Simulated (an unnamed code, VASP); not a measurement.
# Two plane-wave programs on Pd2W2Se

```
Pd W Se
1.0
     4.33325    0.00000    0.00000
    -2.16663    3.75271    0.00000
     0.00000    0.00000    5.44768
Pd W Se
2 2 1
Direct
  0.33333 0.66667 0.00000
  0.66667 0.33333 0.00000
  0.00000 0.00000 0.23128
  0.00000 0.00000 0.76872
  0.66667 0.33333 0.50000
```

Change from the starting cell: species swapped into the La2Ni2I type (P-6m2, No. 187).

Alike in both runs: functional PBE; k mesh 5 × 5 × 2; occupations gaussian, width 0.2 eV; no spin polarisation.

The unnamed code relaxed the structure, and its values are those at the end. VASP's run is a single point on that final structure, the one shown.

|  | VASP | unnamed code |
| --- | --- | --- |
| version | VASP 6.6.1 | unnamed code |
| potentials or method | VASP PAW PBE potentials, release 64 (Pd, W_sv, Se) | scalar-relativistic, plane waves, PAW |
| plane-wave cutoff (eV) | 500 | 420 |
| valence electrons in the cell | 54 | 80 |

|  | VASP | unnamed code | unnamed code less VASP |
| --- | --- | --- | --- |
| gap on the k mesh at the Fermi level (eV) | none | none | - |
| pressure (GPa) | 0.1 | 0.1 | +0.01 |
| rms of the force components (eV/Å) | 0.001 | 0.012 | +0.0111 |

A gap of «none» marks a metal or a gap that the smearing closes. With one functional, cell and mesh, what is left measures potentials, basis and numerics. VASP's potentials hold 54 valence electrons a cell and the unnamed code's 80, so a difference there can come from the potentials and not from the codes.

The k mesh is coarse, so the values compare programs but aren't converged. Neither program's run includes spin-orbit coupling.

Run times:

- unnamed code: 56 s of wall time on 1 thread of an Intel Xeon Platinum 8375C (Ice Lake), started by `dft run input.yaml --threads 1 --pin off --max-ram 2560MiB --backend cpu --events-out ev --progress --plain --runs-dir out`.

Each run was timed once on a host shared with other jobs, which can slow it. The unnamed code's time covers its whole relaxation, of 13 steps. The unnamed code was a development build.
